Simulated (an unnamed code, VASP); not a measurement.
**C in VASP and in the unnamed code**

```
CELL_PARAMETERS angstrom
1.92608 0.00000 0.00000
0.00000 1.92608 0.00000
0.00000 0.00000 1.92608
ATOMIC_POSITIONS crystal
C 0.00000 0.00000 0.00000
```

Alike in both runs: task relaxation of cell and atoms; functional BLYP; k mesh 16 × 16 × 16; occupations fermi-dirac, width 0.1 eV; no spin polarisation.

```csv
,VASP,unnamed code
version,VASP 6.6.1,unnamed code
potentials or method,"VASP PAW PBE potentials, release 64 (C), cutoff 600 eV","plane waves (420 eV) with PAW, scalar-relativistic"
valence electrons in the cell,4,4
```

|  | VASP | unnamed code | unnamed code less VASP |
| --- | --- | --- | --- |
| relaxed volume (Å³/atom) | 5.86 | 5.86 | +0.008 |
| relaxed cell length with the largest relative difference (Å) | 1.802 | 1.803 | +0.0008 |

VASP's potentials were made for PBE, not for BLYP.

Noted on VASP's run: the volume moved by over 15 %.
